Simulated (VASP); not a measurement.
# TiS2 in VASP: single point with PBE+D3(BJ)

Aim: the single point of TiS2 with PBE+D3(BJ).

Program: VASP 6.6.1. These are calculated values, not measurements. Logs are shortened: lines on timing, memory, paths and dates and some standing lists are left out, and cuts for length are marked.

## Step 1: The cell of the first run

The cell holds a slab with vacuum, 3 atoms: a = 3.291 Å, b = 3.291 Å, c = 25.660 Å, α = 90.00°, β = 90.00°, γ = 120.00°.

## Step 2: Single point, PBE+D3(BJ)

Input file INCAR:

```
SYSTEM = TiS2
PREC     = Accurate       ! precision mode
ENCUT    = 400            ! plane-wave cutoff, eV
EDIFF    = 1E-6           ! SCF threshold, eV
ISMEAR   = 0              ! smearing method
SIGMA    = 0.04           ! smearing width, eV
LREAL    = .False.        ! projectors in reciprocal space
LASPH    = .True.         ! aspherical terms in the spheres
NELM     = 120            ! most SCF steps
ALGO     = Normal         ! electronic algorithm
ISIF     = 2              ! what is computed and relaxed
LWAVE    = .False.        ! write WAVECAR
LCHARG   = .True.         ! write CHGCAR
LDIPOL   = .True.       
IDIPOL   = 3            
DIPOL    = 0.5 0.5 0.359
GGA      = PE             ! functional
IVDW     = 12             ! dispersion correction
LELF     = .True.         ! ELF
LVHAR    = .True.       
LVACPOTAV= .True.       
NBANDS   = 19             ! bands
GGA_COMPAT= .False.      
NELMDL   = -8
```

Input file KPOINTS:

```
regular mesh
0
Gamma
  12 12 1
  0 0 0
```

Input file POSCAR:

```
TiS2
1.0
    3.2912913295      0.0000000000      0.0000000000
   -1.6456456648      2.8503419026      0.0000000000
    0.0000000000      0.0000000000     25.6600000000
S Ti
2 1
Direct
    0.3333333333      0.6666666667      0.3017677796
    0.6666666667      0.3333333333      0.4156159802
    0.0000000000      0.0000000000      0.3588050834
```

Potentials or basis: VASP PAW PBE potentials, release 64 (S, Ti_sv).

Launch:

```
$ cat potpaw_PBE.64/S/POTCAR potpaw_PBE.64/Ti_sv/POTCAR > POTCAR
$ mpirun -np 1 vasp_std > vasp.out
```

OUTCAR:

```text
SYSTEM = TiS2
   PREC = Accurate
   ENCUT = 400
   EDIFF = 1E-6
   ISMEAR = 0
   LREAL = .False.
   LASPH = .True.
   NELM = 120
   ISIF = 2
   GGA = PE
   IVDW = 12
   NELMDL = -8
 IVDW          = 12

 ion  position               nearest neighbor table
   1  0.333  0.667  0.302-   3 2.40   3 2.40   3 2.40
   2  0.667  0.333  0.416-   3 2.39   3 2.39   3 2.39
   3  0.000  0.000  0.359-   2 2.39   2 2.39   2 2.39   1 2.40   1 2.40   1 2.40

  LATTYP: Found a hexagonal cell.
 ALAT       =     3.2912913295
 C/A-ratio  =     7.7963320263

  Lattice vectors:

 A1 = (   3.2912913295,   0.0000000000,   0.0000000000)
 A2 = (  -1.6456456648,   2.8503419026,   0.0000000000)
 A3 = (   0.0000000000,   0.0000000000,  25.6600000000)

Analysis of symmetry for initial positions (statically):
=====================================================================
 Subroutine PRICEL returns:
 Original cell was already a primitive cell.

 Routine SETGRP: Setting up the symmetry group for a
 hexagonal supercell.

 Subroutine GETGRP returns: Found  6 space group operations
 (whereof  6 operations were pure point group operations)
 out of a pool of 24 trial point group operations.

The static configuration has the point symmetry C_3v.

Analysis of symmetry for dynamics (positions and initial velocities):
=====================================================================
 Subroutine PRICEL returns:
 Original cell was already a primitive cell.

 Routine SETGRP: Setting up the symmetry group for a
 hexagonal supercell.

 Subroutine GETGRP returns: Found  6 space group operations
 (whereof  6 operations were pure point group operations)
 out of a pool of 24 trial point group operations.

The dynamic configuration has the point symmetry C_3v.

 Subroutine INISYM returns: Found  6 space group operations
 (whereof  6 operations are pure point group operations),
 and found     1 'primitive' translations

----------------------------------------------------------------------------------------

                                     Primitive cell

  volume of cell :     240.7243

  direct lattice vectors                    reciprocal lattice vectors
     3.291291329  0.000000000  0.000000000     0.303832113  0.175417552  0.000000000
    -1.645645665  2.850341903  0.000000000     0.000000000  0.350835105  0.000000000
     0.000000000  0.000000000 25.660000000     0.000000000  0.000000000  0.038971161

  length of vectors
     3.291291329  3.291291330 25.660000000     0.350835105  0.350835105  0.038971161

  position of ions in fractional coordinates (direct lattice)
     0.333333333  0.666666667  0.301767780
     0.666666667  0.333333333  0.415615980
     0.000000000  0.000000000  0.358805083

  ion indices of the primitive-cell ions
   primitive index   ion index
                 1           1
                 2           2
                 3           3

----------------------------------------------------------------------------------------

 KPOINTS: regular mesh

Automatic generation of k-mesh.
 Grid dimensions read from file:
 generate k-points for:   12   12    1

 Generating k-lattice:

  Cartesian coordinates                     Fractional coordinates (reciprocal lattice)
     0.025319343  0.014618129  0.000000000     0.083333333  0.000000000  0.000000000
     0.000000000  0.029236259  0.000000000     0.000000000  0.083333333  0.000000000
     0.000000000  0.000000000  0.038971161     0.000000000  0.000000000  1.000000000

  Length of vectors
     0.029236259  0.029236259  0.038971161

  Shift w.r.t. Gamma in fractional coordinates (k-lattice)
     0.000000000  0.000000000  0.000000000

 Subroutine IBZKPT returns following result:
 ===========================================

 Found     19 irreducible k-points:

 Following reciprocal coordinates:
            Coordinates               Weight
  0.000000  0.000000  0.000000      1.000000
  0.083333  0.000000  0.000000      6.000000
  0.166667  0.000000  0.000000      6.000000
  0.250000  0.000000  0.000000      6.000000
  0.333333  0.000000  0.000000      6.000000
  0.416667  0.000000  0.000000      6.000000
[... 11 lines left out ...]
  0.333333  0.250000  0.000000     12.000000
  0.333333  0.333333  0.000000      2.000000
   k-points           NKPTS =     19   k-points in BZ     NKDIM =     19   number of bands    NBANDS=     19
   number of dos      NEDOS =    301   number of ions     NIONS =      3
   total plane-waves  NPLWV =  96768
   dimension x,y,z NGX =    24 NGY =   24 NGZ =  168
   dimension x,y,z NGXF=    48 NGYF=   48 NGZF=  336
   ions per type =               2   1
   NGX,Y,Z   is equivalent  to a cutoff of  12.12, 12.12, 10.88 a.u.
   NGXF,Y,Z  is equivalent  to a cutoff of  24.25, 24.25, 21.77 a.u.
 SYSTEM =  TiS2
   PREC   = accura    normal or accurate (medium, high low for compatibility)
   ISTART =      0    job   : 0-new  1-cont  2-samecut
   ICHARG =      2    charge: 1-file 2-atom 10-const
   ISPIN  =      1    spin polarized calculation?
   LNONCOLLINEAR =      F non collinear calculations
   LSORBIT =      F    spin-orbit coupling
   LASPH  =      T    aspherical Exc in radial PAW
   ENCUT  =  400.0 eV  29.40 Ry    5.42 a.u.   5.37  5.37 41.84*2*pi/ulx,y,z
   NELM   =    120;   NELMIN=  2; NELMDL= -8     # of ELM steps
   EDIFF  = 0.1E-05   stopping-criterion for ELM
   LREAL  =      F    real-space projection
   EDIFFG = 0.1E-04   stopping-criterion for IOM
   NSW    =      0    number of steps for IOM
   IBRION =     -1    ionic relax: 0-MD 1-quasi-New 2-CG
   NFREE  =      0    steps in history (QN), initial steepest desc. (CG)
   ISIF   =      2    stress and relaxation
   ISYM   =      2    0-nonsym 1-usesym 2-fastsym
   POTIM  = 0.5000    time-step for ionic-motion
   TEBEG  =    0.0;   TEEND  =   0.0 temperature during run
   PSTRESS=    0.0 pullay stress
   NELECT =      24.0000    total number of electrons
   NUPDOWN=      -1.0000    fix difference up-down
   EMIN   =  10.00;   EMAX   =-10.00  energy-range for DOS
   EFERMI =   0.00;   METHOD = LEGACY
   ISMEAR =     0;   SIGMA  =   0.04  broadening in eV -4-tet -1-fermi 0-gaus
   EFERMI_NEDOS =   21; number of points for ismear=-14 and -15
   IALGO  =     38    algorithm
   IMIX   =      4    mixing-type and parameters
     AMIX     =   0.40;   BMIX     =  1.00
     AMIX_MAG =   1.60;   BMIX_MAG =  1.00
  volume/ion in A,a.u.               =      80.24       541.50
  Fermi-wavevector in a.u.,A,eV,Ry     =   0.759111  1.434512  7.840350  0.576249
  Thomas-Fermi vector in A             =   1.857832
   LORBIT       =      0    0 simple, 1 ext, 2 COOP (PROOUT), +10 PAW based schemes
   GGA     = PE    functional components
   LHFCALC =     F    Hartree Fock is set to
   AEXX    =    0.0000 exact exchange contribution
   IVDW    =    12    specifies the selected vdW correction
   LEPSILON=     F    determine dielectric tensor
   LRPA    =     F    only Hartree local field effects (RPA)
 non-spin polarized calculation
 Gauss-broadening in eV      SIGMA  =   0.04
  energy-cutoff  :      400.00
  volume of cell :      240.72
 maximum number of plane-waves:      4439
 NGX is ok and might be reduce to    24
   NGX = 11   NGY = 11   NGZ = 83

 dipolmoment           0.000000      0.000000      0.000401 electrons x Angstroem

 number of electron      23.9999993 magnetization

 dipolmoment           0.000000      0.000000     -0.000793 electrons x Angstroem

 Free energy of the ion-electron system (eV)
  ---------------------------------------------------
  ext. energy  EPLUGINS =         0.00000000
  ---------------------------------------------------
  free energy    TOTEN  =       -19.86943926 eV

  energy without entropy =      -19.86878062  energy(sigma->0) =      -19.86910994

 E-fermi :  -3.0876     XC(G=0):  -2.7543

 val. band max:       -3.0939255591   @ k =   0.5000   0.0000   0.0000
 cond. band min:      -3.0377309638   @ k =   0.4167   0.0000   0.0000
 fundamental gap:      0.0561945953
 Fermi energy:        -3.0875720208

 k-point     1 :       0.0000    0.0000    0.0000
  band No.  band energies     occupation
      1     -60.4903      2.00000
      2     -36.7450      2.00000
      3     -36.6709      2.00000
      4     -36.6709      2.00000
      5     -16.8157      2.00000
      6     -15.6420      2.00000
[... 11 lines left out ...]
     18       2.1509      0.00000
     19       2.3087      0.00000

 k-point     2 :       0.0833    0.0000    0.0000
  band No.  band energies     occupation
      1     -60.4889      2.00000
      2     -36.7424      2.00000
      3     -36.6835      2.00000
      4     -36.6737      2.00000
      5     -16.7243      2.00000
      6     -15.6048      2.00000
[... 11 lines left out ...]
     18       2.2988      0.00000
     19       2.4430      0.00000

 k-point     3 :       0.1667    0.0000    0.0000
  band No.  band energies     occupation
      1     -60.4854      2.00000
      2     -36.7355      2.00000
      3     -36.7176      2.00000
      4     -36.6815      2.00000
      5     -16.4625      2.00000
      6     -15.5001      2.00000
[... 11 lines left out ...]
     18       2.6905      0.00000
     19       2.8292      0.00000

 k-point     4 :       0.2500    0.0000    0.0000
  band No.  band energies     occupation
      1     -60.4806      2.00000
      2     -36.7642      2.00000
      3     -36.7256      2.00000
      4     -36.6920      2.00000
      5     -16.0704      2.00000
      6     -15.3475      2.00000
[... 11 lines left out ...]
     18       3.2464      0.00000
     19       3.4253      0.00000

 k-point     5 :       0.3333    0.0000    0.0000
  band No.  band energies     occupation
      1     -60.4756      2.00000
      2     -36.8101      2.00000
      3     -36.7160      2.00000
      4     -36.7025      2.00000
      5     -15.6308      2.00000
      6     -15.1735      2.00000
[... 11 lines left out ...]
     18       3.5696      0.00000
     19       4.1913      0.00000
[... 224 lines left out ...]
      2     -36.8397      2.00000
      3     -36.7423      2.00000
      4     -36.7042      2.00000
      5     -15.0587      2.00000
      6     -14.8731      2.00000
[... 11 lines left out ...]
     18       4.1388      0.00000
     19       4.3121      0.00000

 k-point    17 :       0.2500    0.2500    0.0000
  band No.  band energies     occupation
      1     -60.4708      2.00000
      2     -36.8202      2.00000
      3     -36.7490      2.00000
      4     -36.7064      2.00000
      5     -15.1222      2.00000
      6     -15.0000      2.00000
[... 11 lines left out ...]
     18       4.5022      0.00000
     19       4.7073      0.00000

 k-point    18 :       0.3333    0.2500    0.0000
  band No.  band energies     occupation
      1     -60.4690      2.00000
      2     -36.8217      2.00000
      3     -36.7681      2.00000
      4     -36.7030      2.00000
      5     -14.9562      2.00000
      6     -14.8863      2.00000
[... 11 lines left out ...]
     18       4.5843      0.00000
     19       4.8240      0.00000

 k-point    19 :       0.3333    0.3333    0.0000
  band No.  band energies     occupation
      1     -60.4684      2.00000
      2     -36.7988      2.00000
      3     -36.7985      2.00000
      4     -36.7018      2.00000
      5     -14.8797      2.00000
      6     -14.8615      2.00000
[... 11 lines left out ...]
     18       4.6182      0.00000
     19       5.3313      0.00000

------------------------ aborting loop because EDIFF is reached ----------------------------------------

 Edisp (eV)   -0.86916

 E8    (eV) :    -0.3778

  FORCE on cell =-STRESS in cart. coord.  units (eV):
  Direction    XX          YY          ZZ          XY          YZ          ZX
  --------------------------------------------------------------------------------------
  -------------------------------------------------------------------------------------
  Total       1.44789     1.44789     0.01670    -0.00000     0.00000     0.00000
  in kB       9.63668     9.63668     0.11116    -0.00000     0.00000     0.00000
  external pressure =        6.46 kB  Pullay stress =        0.00 kB

 VOLUME and BASIS-vectors are now :
 -----------------------------------------------------------------------------
  energy-cutoff  :      400.00
  volume of cell :      240.72
      direct lattice vectors                 reciprocal lattice vectors
     3.291291329  0.000000000  0.000000000     0.303832113  0.175417552  0.000000000
    -1.645645665  2.850341903  0.000000000     0.000000000  0.350835105  0.000000000
     0.000000000  0.000000000 25.660000000     0.000000000  0.000000000  0.038971161

 POSITION                                       TOTAL-FORCE (eV/Angst)
 -----------------------------------------------------------------------------------
     -0.00000      1.90023      7.74336        -0.000000     -0.000000     -0.018347
      1.64565      0.95011     10.66471         0.000000      0.000000      0.066743
      0.00000      0.00000      9.20694        -0.000000      0.000000     -0.048396
 -----------------------------------------------------------------------------------
    total drift:                                0.000000      0.000000      0.000069

  FREE ENERGIE OF THE ION-ELECTRON SYSTEM (eV)
  ---------------------------------------------------
  free  energy   TOTEN  =       -20.7385974528 eV

  energy  without entropy=      -20.7379388151  energy(sigma->0) =      -20.73826813

 vacuum level on the upper side and lower side of the slab         2.628         2.644
```

It took 2.5 min on 1 thread of AMD EPYC 7R43 (Zen 3), shared host; peak memory 0.27 GiB.

What came out:

```
Free energy                : -20.7386 eV
Largest force              : 0.067 eV/Å
Band gap on the k mesh     : zero (bands 12 and 13 overlap by 0.38 eV)
Dispersion energy per atom : -0.290 eV
```

Forces on the atoms (eV/Å):
```
S    0.000  0.000 -0.018
S    0.000  0.000  0.067
Ti   0.000  0.000 -0.048
```

Levels at points of the mesh, in eV from the Fermi level:
```csv
k point,band 10,band 11,band 12,band 13,band 14,band 15
"(0.00, 0.00, 0.00)",-1.64,0.37,0.37,0.67,0.67,1.05
"(0.50, 0.00, 0.00)",-2.60,-1.99,-1.10,-0.01,1.89,2.36
```
